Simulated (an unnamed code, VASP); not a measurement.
# One calculation of Sn, two programs

POSCAR

```
Sn
1.0
   -1.8378122646      1.8378122646      1.8662320419
    1.8378122646     -1.8378122646      1.8662320419
    1.8378122646      1.8378122646     -1.8662320419
Sn
1
Direct
    0.0000000000      0.0000000000      0.0000000000
```

Contents of INCAR.step1:

```
SYSTEM = Sn
ALGO = Normal
EDIFF = 1E-4
ENCUT = 520
GGA = PE
ISMEAR = 0
LASPH = .TRUE.
LCHARG = .FALSE.
LREAL = .FALSE.
LWAVE = .TRUE.
NBANDS = 13
NELM = 100
PREC = Accurate
SIGMA = 0.15
```

Contents of INCAR.step2:

```
SYSTEM = Sn
ALGO = Normal
EDIFF = 1E-7
ENCUT = 520
ISIF = 2
ISMEAR = 0
ISTART = 1
LASPH = .TRUE.
LCHARG = .FALSE.
LMIXTAU = .TRUE.
LREAL = .FALSE.
LWAVE = .FALSE.
METAGGA = R2SCAN
NBANDS = 13
NELM = 100
PREC = Accurate
SIGMA = 0.15
```

File KPOINTS:

```
k-points
0
G
  18 18 18
  0 0 0
```

Input for the unnamed code:

```yaml
crystal:
  lattice:
    - [-1.8378122646, 1.8378122646, 1.8662320419]
    - [1.8378122646, -1.8378122646, 1.8662320419]
    - [1.8378122646, 1.8378122646, -1.8662320419]
  atoms:
    - { symbol: Sn, position: [0.0, 0.0, 0.0] }
basis:
  ecutwfc: 500
kpoints:
  mp_grid: { grid: [18, 18, 18] }
hamiltonian:
  xc: r2scan
scf:
  occupations: { method: gaussian, width: 0.15 }
output:
  forces: true
  stress: true
  eigenvalues: true
```

Change from the starting cell: strain -0.030 along x and y, -0.015 along z, atoms carried along.

Alike in both runs: task single point; functional r2SCAN; k mesh 18 × 18 × 18; occupations gaussian, width 0.15 eV; no spin polarisation.

|  | VASP | unnamed code |
| --- | --- | --- |
| version | VASP 6.6.1 | unnamed code |
| potentials or method | VASP PAW PBE potentials, release 64 (Sn_d) | scalar-relativistic, plane waves, PAW |
| plane-wave cutoff (eV) | 520 | 500 |
| valence electrons in the cell | 14 | 14 |

|  | VASP | unnamed code | unnamed code less VASP |
| --- | --- | --- | --- |
| gap on the k mesh at the Fermi level (eV) | none | none | - |
| pressure (GPa) | 4.1 | 4.1 | -0.02 |
| traceless stress, the component that is largest in VASP (GPa) | 0.36 | 0.37 | +0.001 |

VASP's potentials were made for PBE, not for r2SCAN. A gap of «none» marks a metal or a gap that the smearing closes.

Time and hardware:

- unnamed code: 22 s of wall time on 1 thread of an AMD EPYC (Zen 3), started by `dft run input.yaml --threads 1 --pin off --max-ram 2560MiB --backend cpu --events-out ev --progress --plain --runs-dir out`.

Each time is that of a single run on a host shared with other jobs, which can slow it. A time includes anything else that the run computed. The unnamed code was a development build.
